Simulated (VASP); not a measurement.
# BN: electric field gradients with PBE

BN:

```
B N
1.0
     2.50164    0.00000    0.00000
    -1.25082    2.16648    0.00000
     0.00000    0.00000    7.36932
B N
2 2
Cartesian
  1.2508 0.7222 5.5270
  0.0000 1.4443 1.8423
  0.0000 0.0000 5.5270
  0.0000 0.0000 1.8423
```

| Item | Value |
| --- | --- |
| Program | VASP 6.6.1 |
| Task | electric field gradients |
| Functional | PBE |
| Potentials or basis | VASP PAW PBE potentials, release 64 (B, N) |
| Cutoff | 520 eV |
| k mesh | 14 × 14 × 4 |
| Occupations | tetrahedron |
| Spin | no spin polarisation |
| Dipole correction | no |
| Further INCAR settings | ALGO = Normal; EDIFF = 1e-08; NBANDS = 16 |

* Pressure: 3.2 GPa
* Band gap on the k mesh: 3.90 eV (least direct gap 4.30 eV)
* Largest electric field gradient by atom: B +34.8; N +2.7 V/Å²

Stress tensor (GPa, compression positive):
```
3.99 0.00 0.00
0.00 3.99 0.00
0.00 0.00 1.49
```

Levels at points of the mesh, in eV from the valence-band top:
```csv
k point,band 5,band 6,band 7,band 8,band 9,band 10,band 11,band 12
"(0.00, 0.00, 0.00)",-1.54,-1.54,-1.53,-1.53,4.53,8.85,11.36,11.38
"(0.50, 0.00, 0.00)",-4.35,-4.33,-1.42,-0.80,3.90,5.42,9.27,9.85
"(0.00, 0.00, 0.50)",-1.54,-1.54,-1.54,-1.54,6.34,6.34,11.41,11.41
"(0.50, 0.00, 0.50)",-4.34,-4.34,-1.12,-1.12,4.55,4.55,9.60,9.60
```

Electric field gradients, principal values (V/Å²):
| atom | least | middle | greatest (by size) |
| --- | --- | --- | --- |
| 1 B | -17.411 | -17.411 | 34.822 |
| 2 B | -17.411 | -17.411 | 34.822 |
| 3 N | -1.371 | -1.373 | 2.745 |
| 4 N | -1.371 | -1.373 | 2.745 |

Run time: 40 s on 1 thread of Intel(R) Xeon(R) Processor (Emerald Rapids), with other jobs on the host, peak memory 0.18 GiB.

Caveat: the cell stands under pressure; without QUAD_EFG the Cq values of the log hold for a quadrupole moment of 1 mb, not for the nuclei; this functional lacks dispersion, which binds layers or chains, so the pressure and a relaxed spacing across them are unreliable. A k mesh can miss the band edges.
